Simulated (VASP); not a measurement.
# CdS (F-43m) in VASP: single point with HF

Aim: the single point of CdS with HF.

Program: VASP 6.6.1. These are calculated values, not measurements. Logs are shortened: lines on timing, memory, paths and dates and some standing lists are left out, and cuts for length are marked.

## (1) The cell of the first run

The structure is cubic, space group F-43m (No. 216). Conventional cell: a = 5.878 Å, b = 5.878 Å, c = 5.878 Å, α = 90.00°, β = 90.00°, γ = 90.00°. Cd (site symmetry -43m) has 4 S at 2.55 Å within 3.4 Å. S (site symmetry -43m) has 4 Cd at 2.55 Å within 3.4 Å.

## (2) Single point, HF

POSCAR

```
CdS
1.0
    0.0000000000      2.9392087863      2.9392087863
    2.9392087863      0.0000000000      2.9392087863
    2.9392087863      2.9392087863      0.0000000000
Cd S
1 1
Direct
    0.0000000000      0.0000000000      0.0000000000
    0.2500000000      0.2500000000      0.2500000000
```

INCAR.step1

```
ALGO = Normal
EDIFF = 1E-5
ENCUT = 520
GGA = PE
ISIF = 2
ISMEAR = 0
LASPH = T
LCHARG = F
LREAL = F
LWAVE = T
NBANDS = 16
NELM = 80
PREC = Accurate
SIGMA = 0.01
```

INCAR.step2

```
AEXX = 1.0
AGGAC = 0.0
ALDAC = 0.0
ALGO = Normal
EDIFF = 1E-7
ENCUT = 520
GGA = PE
ISIF = 2
ISMEAR = 0
ISTART = 1
LASPH = T
LCHARG = F
LHFCALC = T
LREAL = F
LWAVE = F
NBANDS = 16
NELM = 80
PREC = Accurate
PRECFOCK = Normal
SIGMA = 0.01
```

KPOINTS

```
k-points
0
Gamma
  6 6 6
```

Potentials or basis: VASP PAW PBE potentials, release 64 (Cd, S).

Started as:

```bash
$ cat potpaw_PBE.64/Cd/POTCAR potpaw_PBE.64/S/POTCAR > POTCAR
$ cp INCAR.step1 INCAR
$ mpirun -np 1 vasp_std > vasp.out
$ cp INCAR.step2 INCAR
$ mpirun -np 1 vasp_std > vasp.out
```

OUTCAR:

```text
AEXX = 1.0
   EDIFF = 1E-7
   ENCUT = 520
   GGA = PE
   ISIF = 2
   ISMEAR = 0
   ISTART = 1
   LASPH = T
   LHFCALC = T
   LREAL = F
   NELM = 80
   PREC = Accurate
   PRECFOCK = Normal

 ion  position               nearest neighbor table
   1  0.000  0.000  0.000-   2 2.55   2 2.55   2 2.55   2 2.55
   2  0.250  0.250  0.250-   1 2.55   1 2.55   1 2.55   1 2.55

  LATTYP: Found a face centered cubic cell.
 ALAT       =     5.8784175726

  Lattice vectors:

 A1 = (   0.0000000000,   2.9392087863,   2.9392087863)
 A2 = (   2.9392087863,   0.0000000000,   2.9392087863)
 A3 = (   2.9392087863,   2.9392087863,   0.0000000000)

Analysis of symmetry for initial positions (statically):
=====================================================================
 Subroutine PRICEL returns:
 Original cell was already a primitive cell.

 Routine SETGRP: Setting up the symmetry group for a
 face centered cubic supercell.

 Subroutine GETGRP returns: Found 24 space group operations
 (whereof 24 operations were pure point group operations)
 out of a pool of 48 trial point group operations.

The static configuration has the point symmetry T_d .

Analysis of symmetry for dynamics (positions and initial velocities):
=====================================================================
 Subroutine PRICEL returns:
 Original cell was already a primitive cell.

 Routine SETGRP: Setting up the symmetry group for a
 face centered cubic supercell.

 Subroutine GETGRP returns: Found 24 space group operations
 (whereof 24 operations were pure point group operations)
 out of a pool of 48 trial point group operations.

The dynamic configuration has the point symmetry T_d .

 Subroutine INISYM returns: Found 24 space group operations
 (whereof 24 operations are pure point group operations),
 and found     1 'primitive' translations

----------------------------------------------------------------------------------------

                                     Primitive cell

  volume of cell :      50.7833

  direct lattice vectors                    reciprocal lattice vectors
     0.000000000  2.939208786  2.939208786    -0.170113808  0.170113808  0.170113808
     2.939208786  0.000000000  2.939208786     0.170113808 -0.170113808  0.170113808
     2.939208786  2.939208786  0.000000000     0.170113808  0.170113808 -0.170113808

  length of vectors
     4.156668928  4.156668928  4.156668928     0.294645759  0.294645759  0.294645759

  position of ions in fractional coordinates (direct lattice)
     0.000000000  0.000000000  0.000000000
     0.250000000  0.250000000  0.250000000

  ion indices of the primitive-cell ions
   primitive index   ion index
                 1           1
                 2           2

----------------------------------------------------------------------------------------

 KPOINTS: k-points

Automatic generation of k-mesh.
 Grid dimensions read from file:
 generate k-points for:    6    6    6

 Generating k-lattice:

  Cartesian coordinates                     Fractional coordinates (reciprocal lattice)
    -0.028352301  0.028352301  0.028352301     0.166666667  0.000000000  0.000000000
     0.028352301 -0.028352301  0.028352301     0.000000000  0.166666667  0.000000000
     0.028352301  0.028352301 -0.028352301     0.000000000  0.000000000  0.166666667

  Length of vectors
     0.049107627  0.049107627  0.049107627

  Shift w.r.t. Gamma in fractional coordinates (k-lattice)
     0.000000000  0.000000000  0.000000000

 Subroutine IBZKPT returns following result:
 ===========================================

 Found     16 irreducible k-points:

 Following reciprocal coordinates:
            Coordinates               Weight
  0.000000  0.000000  0.000000      1.000000
  0.166667  0.000000  0.000000      8.000000
  0.333333  0.000000  0.000000      8.000000
  0.500000  0.000000  0.000000      4.000000
  0.166667  0.166667  0.000000      6.000000
  0.333333  0.166667  0.000000     24.000000
[... 8 lines left out ...]
 -0.333333  0.333333  0.166667     24.000000
 -0.333333  0.500000  0.166667     12.000000
   k-points           NKPTS =     16   k-points in BZ     NKDIM =    216   number of bands    NBANDS=     16
   number of dos      NEDOS =    301   number of ions     NIONS =      2
   total plane-waves  NPLWV =  32768
   dimension x,y,z NGX =    32 NGY =   32 NGZ =   32
   dimension x,y,z NGXF=    64 NGYF=   64 NGZF=   64
   ions per type =               1   1
   NGX,Y,Z   is equivalent  to a cutoff of  12.80, 12.80, 12.80 a.u.
   NGXF,Y,Z  is equivalent  to a cutoff of  25.60, 25.60, 25.60 a.u.
 SYSTEM =  unknown system
   PREC   = accura    normal or accurate (medium, high low for compatibility)
   ISTART =      1    job   : 0-new  1-cont  2-samecut
   ICHARG =      0    charge: 1-file 2-atom 10-const
   ISPIN  =      1    spin polarized calculation?
   LNONCOLLINEAR =      F non collinear calculations
   LSORBIT =      F    spin-orbit coupling
   LASPH  =      T    aspherical Exc in radial PAW
   ENCUT  =  520.0 eV  38.22 Ry    6.18 a.u.   7.73  7.73  7.73*2*pi/ulx,y,z
   NELM   =     80;   NELMIN=  2; NELMDL=  0     # of ELM steps
   EDIFF  = 0.1E-06   stopping-criterion for ELM
   LREAL  =      F    real-space projection
   EDIFFG = 0.1E-05   stopping-criterion for IOM
   NSW    =      0    number of steps for IOM
   IBRION =     -1    ionic relax: 0-MD 1-quasi-New 2-CG
   NFREE  =      0    steps in history (QN), initial steepest desc. (CG)
   ISIF   =      2    stress and relaxation
   ISYM   =      3    0-nonsym 1-usesym 2-fastsym
   POTIM  = 0.5000    time-step for ionic-motion
   TEBEG  =    0.0;   TEEND  =   0.0 temperature during run
   PSTRESS=    0.0 pullay stress
   NELECT =      18.0000    total number of electrons
   NUPDOWN=      -1.0000    fix difference up-down
   EMIN   =  10.00;   EMAX   =-10.00  energy-range for DOS
   EFERMI =   0.00;   METHOD = LEGACY
   ISMEAR =     0;   SIGMA  =   0.01  broadening in eV -4-tet -1-fermi 0-gaus
   EFERMI_NEDOS =   21; number of points for ismear=-14 and -15
   IALGO  =     38    algorithm
   IMIX   =      1    mixing-type and parameters
     AMIX     =   0.40;   BMIX     =  1.00
     AMIX_MAG =   1.60;   BMIX_MAG =  1.00
  volume/ion in A,a.u.               =      25.39       171.35
  Fermi-wavevector in a.u.,A,eV,Ry     =   1.158578  2.189395 18.263137  1.342303
  Thomas-Fermi vector in A             =   2.295179
   LORBIT       =      0    0 simple, 1 ext, 2 COOP (PROOUT), +10 PAW based schemes
   GGA     = PE    functional components
   LHFCALC =     T    Hartree Fock is set to
   PRECFOCK=normal    Normal, Fast or Accurate (Low or Medium for compatibility)
   ENCUT4O =  -1.0   cutoff for four orbital integrals eV
   NKREDX  =     1    reduce k-point grid by
   NKREDY  =     1    reduce k-point grid by
   NKREDZ  =     1    reduce k-point grid by
   AEXX    =    1.0000 exact exchange contribution
   HFSCREEN=    0.0000 screening length (either q_TF or 0.3 A-1)
   HFSCREENC=   0.0000 screening length for correlation (either q_TF or 0.3 A-1)
   ENCUTFOCK=  -1.0 apply spherical cutoff to Coloumb kernel
   IVDW    =     0    specifies the selected vdW correction
   LEPSILON=     F    determine dielectric tensor
   LRPA    =     F    only Hartree local field effects (RPA)
 non-spin polarized calculation
 Gauss-broadening in eV      SIGMA  =   0.01
  energy-cutoff  :      520.00
  volume of cell :       50.78
 maximum number of plane-waves:      1381
  NGX = 24; NGY = 24; NGZ = 24

 number of electron      18.0000005 magnetization

 Free energy of the ion-electron system (eV)
  ---------------------------------------------------
  ext. energy  EPLUGINS =         0.00000000
  ---------------------------------------------------
  free energy    TOTEN  =       -12.75228120 eV

  energy without entropy =      -12.75228120  energy(sigma->0) =      -12.75228120

 E-fermi :  -1.7175     XC(G=0):   0.0000

 val. band max:       -1.8599299601   @ k =   0.0000   0.0000   0.0000
 cond. band min:       6.5626743689   @ k =   0.0000   0.0000   0.0000
 fundamental gap:      8.4226043290
 Fermi energy:        -1.7174804860

 k-point     1 :       0.0000    0.0000    0.0000
  band No.  band energies     occupation
      1     -18.8056      2.00000
      2     -13.9580      2.00000
      3     -13.9580      2.00000
      4     -13.9580      2.00000
      5     -13.4727      2.00000
      6     -13.4727      2.00000
[... 8 lines left out ...]
     15      18.0509      0.00000
     16      18.0509      0.00000

 k-point     2 :       0.1667    0.0000    0.0000
  band No.  band energies     occupation
      1     -18.6767      2.00000
      2     -13.9224      2.00000
      3     -13.9224      2.00000
      4     -13.8132      2.00000
      5     -13.4742      2.00000
      6     -13.4742      2.00000
[... 8 lines left out ...]
     15      16.8642      0.00000
     16      17.7381      0.00000

 k-point     3 :       0.3333    0.0000    0.0000
  band No.  band energies     occupation
      1     -18.4265      2.00000
      2     -13.8611      2.00000
      3     -13.8611      2.00000
      4     -13.4642      2.00000
      5     -13.4642      2.00000
      6     -13.3594      2.00000
[... 8 lines left out ...]
     15      17.5546      0.00000
     16      17.5546      0.00000

 k-point     4 :       0.5000    0.0000    0.0000
  band No.  band energies     occupation
      1     -18.3074      2.00000
      2     -13.8376      2.00000
      3     -13.8376      2.00000
      4     -13.4505      2.00000
      5     -13.4505      2.00000
      6     -12.9879      2.00000
[... 8 lines left out ...]
     15      19.5949      0.00000
     16      19.5949      0.00000
[... 172 lines left out ...]
 k-point    14 :       0.5000    0.3333    0.1667
  band No.  band energies     occupation
      1     -18.2721      2.00000
      2     -13.7779      2.00000
      3     -13.7580      2.00000
      4     -13.5504      2.00000
      5     -13.4445      2.00000
      6     -13.0384      2.00000
[... 8 lines left out ...]
     15      19.9062      0.00000
     16      20.4565      0.00000

 k-point    15 :      -0.3333    0.3333    0.1667
  band No.  band energies     occupation
      1     -18.1985      2.00000
      2     -13.7645      2.00000
      3     -13.7288      2.00000
      4     -13.5182      2.00000
      5     -13.4616      2.00000
      6     -12.7740      2.00000
[... 8 lines left out ...]
     15      19.0183      0.00000
     16      20.5942      0.00000

 k-point    16 :      -0.3333    0.5000    0.1667
  band No.  band energies     occupation
      1     -18.1623      2.00000
      2     -13.7103      2.00000
      3     -13.7010      2.00000
      4     -13.5593      2.00000
      5     -13.4422      2.00000
      6     -12.7282      2.00000
[... 8 lines left out ...]
     15      19.9713      0.00000
     16      20.5575      0.00000

------------------------ aborting loop because EDIFF is reached ----------------------------------------

  FORCE on cell =-STRESS in cart. coord.  units (eV):
  Direction    XX          YY          ZZ          XY          YZ          ZX
  --------------------------------------------------------------------------------------
  -------------------------------------------------------------------------------------
  Total        1.6578762      1.6578762      1.6578762      0.0000000     -0.0000000     -0.0000000
  in kB       52.3047794     52.3047794     52.3047794      0.0000000     -0.0000000     -0.0000000
  external PRESSURE =      52.3047794 kB  Pullay stress =       0.0000000 kB

 VOLUME and BASIS-vectors are now :
 -----------------------------------------------------------------------------
  energy-cutoff  :      520.00
  volume of cell :       50.78
      direct lattice vectors                 reciprocal lattice vectors
     0.000000000  2.939208786  2.939208786    -0.170113808  0.170113808  0.170113808
     2.939208786  0.000000000  2.939208786     0.170113808 -0.170113808  0.170113808
     2.939208786  2.939208786  0.000000000     0.170113808  0.170113808 -0.170113808

 POSITION                                       TOTAL-FORCE (eV/Angst)
 -----------------------------------------------------------------------------------
      0.00000      0.00000      0.00000         0.000000      0.000000      0.000000
      1.46960      1.46960      1.46960        -0.000000     -0.000000     -0.000000
 -----------------------------------------------------------------------------------
    total drift:                                0.000003      0.000004      0.000002

  FREE ENERGIE OF THE ION-ELECTRON SYSTEM (eV)
  ---------------------------------------------------
  free  energy   TOTEN  =       -12.7522812015 eV

  energy  without entropy=      -12.7522812015  energy(sigma->0) =      -12.75228120
```

It took 1.6 h on 1 thread of Oxide Virtual Turin-like, shared host; peak memory 0.17 GiB.

What came out:

| Item | Value |
| --- | --- |
| Free energy | -12.7523 eV |
| Pressure | 5.2 GPa |
| Band gap on the k mesh | 8.42 eV |

Levels at points of the mesh, in eV from the valence-band top:
```csv
k point,band 7,band 8,band 9,band 10,band 11,band 12
"(0.00, 0.00, 0.00)",0.00,0.00,0.00,8.42,14.45,14.45
"(0.50, 0.00, 0.00)",-5.35,-0.91,-0.91,10.61,14.76,14.76
"(0.50, 0.50, 0.00)",-4.82,-2.29,-2.29,10.35,12.00,17.63
```

Caveat: the cell stands under pressure; the PAW data sets were made with another functional, which shifts forces and pressure a little.
